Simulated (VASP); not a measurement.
Set up this calculation in VASP 6.6.1, as the native input.

```
Task                   : single point
Functional             : PBE
Potentials or basis    : VASP PAW PBE potentials, release 64 (K_sv, Nd, Sb)
Cutoff                 : 520 eV
k mesh                 : 3 × 3 × 4
Occupations            : gaussian, width 0.2 eV
Spin                   : no spin polarisation
Dipole correction      : no
Further INCAR settings : ALGO = Normal; EDIFF = 1e-06; NBANDS = 35
```

The structure of KNd2Sb3 lies in POSCAR:

```
KNd2Sb3
1.0
    7.5013903943      0.0000000000      0.0000000000
   -3.7506951971      6.4963946451      0.0000000000
    0.0000000000      0.0000000000      4.5290593756
K Nd Sb
1 2 3
Direct
    0.0000000000      0.0000000000      0.8684981409
    0.6666666667      0.3333333333      0.9650685713
    0.3333333333      0.6666666667      0.9650685713
    0.5000000000      0.5000000000      0.4650005555
    0.5000000000      0.0000000000      0.4650005555
    0.0000000000      0.5000000000      0.4650005555
```

The input as run:

INCAR

```
PREC = Accurate
ENCUT = 520
EDIFF = 1E-6
ISMEAR = 0
SIGMA = 0.2
LREAL = F
LASPH = T
NELM = 100
ALGO = Normal
ISIF = 2
LWAVE = F
LCHARG = F
GGA = PE
NBANDS = 35
```

KPOINTS

```
Automatic mesh
0
Gamma
  3 3 4
```

Potentials or basis: VASP PAW PBE potentials, release 64 (K_sv, Nd, Sb).

The run is started by

```sh
$ cat potpaw_PBE.64/K_sv/POTCAR potpaw_PBE.64/Nd/POTCAR potpaw_PBE.64/Sb/POTCAR > POTCAR
$ mpirun -np 1 vasp_std > vasp.out
```

It gave:

```
Pressure               : -0.5 GPa
Largest force          : 0.057 eV/Å
Band gap on the k mesh : zero (band 26 reaches 4.08 eV, above the bottom of band 27 at 4.04 eV)
```

Caveat: spin-orbit coupling is left out, which moves the levels of the heavy elements; without U or exact exchange the f levels are misplaced, which can close gaps and shift moments and volumes.

Wall time 8.5 min on 1 thread of Intel(R) Xeon(R) Platinum 8259CL CPU @ 2.50GHz (Skylake/Cascade Lake), with other jobs on the host, peak memory 0.37 GiB.
